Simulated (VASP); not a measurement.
Crystal: CsI.

```
CELL_PARAMETERS angstrom
4.56670 0.00000 0.00000
0.00000 4.56670 0.00000
0.00000 0.00000 4.56670
ATOMIC_POSITIONS crystal
Cs 0.00000 0.00000 0.00000
I 0.50000 0.50000 0.50000
```

Base run:

- Program: VASP 6.6.1
- Functional: PBEsol
- Potentials or basis: VASP PAW PBE potentials, release 64 (Cs_sv, I)
- Cutoff: 500 eV
- k mesh: 6 × 6 × 6
- Occupations: fermi-dirac, width 0.05 eV
- Spin: no spin polarisation

Its results: band gap on the k mesh 3.70 eV, indirect (least direct gap 3.79 eV); pressure -0.4 GPa.

**Question.** After a change of settings the same cell gave: band gap on the k mesh 3.97 eV, indirect (least direct gap 4.05 eV); pressure 4.2 GPa. Which change was it?
A. functional from PBEsol to PBE exchange alone
B. functional from PBEsol to RPBE; dispersion from none to D3(BJ)
C. functional from PBEsol to revPBE; dispersion from none to D4

**Answer.** A.

Caveats: spin-orbit coupling is left out, which moves the levels of the heavy elements; the PAW data sets were made with another functional, which shifts forces and pressure a little (some runs).

Run times: 4 timed runs behind this (inputs of 2 atoms) needed 11 to 12 s of wall time each, on one MPI rank of Intel Xeon 6975P-C (Granite Rapids). Of these: PBEsol single point, 11 s; revPBE+D4 single point, 11 s. The times give a sense of scale, and aren't a controlled comparison. The hosts were shared with other jobs, which can slow a run.
